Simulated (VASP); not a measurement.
Set up this calculation in VASP 6.6.1, as the native input.

| Quantity | Value |
| --- | --- |
| Task | single point |
| Functional | PBE |
| Potentials or basis | VASP PAW PBE potentials, release 64 (Bi_d, Te) |
| Cutoff | 520 eV |
| k mesh | 14 × 14 × 14 |
| Occupations | gaussian, width 0.15 eV |
| Spin | no spin polarisation |
| Dipole correction | no |
| Further INCAR settings | ALGO = Normal; EDIFF = 1e-06; NBANDS = 18 |

The structure of BiTe lies in POSCAR:

```
BiTe
1.0
    0.0000000000      3.3320500000      3.1864750000
    3.3320500000      0.0000000000      3.1864750000
    3.3320500000      3.3320500000      0.0000000000
Bi Te
1 1
Direct
    0.0000000000      0.0000000000      0.0000000000
    0.5000000000      0.5000000000      0.5000000000
```

This cell differs from its parent crystal: strain +0.030 along x and y, -0.015 along z.

These files were run (other wordings do the same):

INCAR

```
PREC = Accurate ; ENCUT = 520
EDIFF = 1E-6 ; ISMEAR = 0
SIGMA = 0.15 ; LREAL = False
LASPH = True ; NELM = 80
ALGO = Normal ; ISIF = 2
LWAVE = False ; LCHARG = False
GGA = PE ; NBANDS = 18
```

KPOINTS

```
Automatic mesh
0
Gamma
  14 14 14
```

Potentials or basis: VASP PAW PBE potentials, release 64 (Bi_d, Te).

Launch:

```sh
$ cat potpaw_PBE.64/Bi_d/POTCAR potpaw_PBE.64/Te/POTCAR > POTCAR
$ mpirun -np 1 vasp_std > vasp.out
```

Results of the run:

The pressure is -1.1 GPa. The band gap on the k mesh is zero (an odd number of electrons rules out a gap without spin polarisation).

Caveat: the cell differs from its parent crystal (strain +0.030 along x and y, -0.015 along z); spin-orbit coupling is left out, which moves the levels of the heavy elements; an odd number of electrons without spin polarisation forces a metal; a magnetic or distorted state may lie lower.

Wall time 2.9 min on 1 thread of Intel Xeon 8481C, on a shared host, peak memory 0.44 GiB.
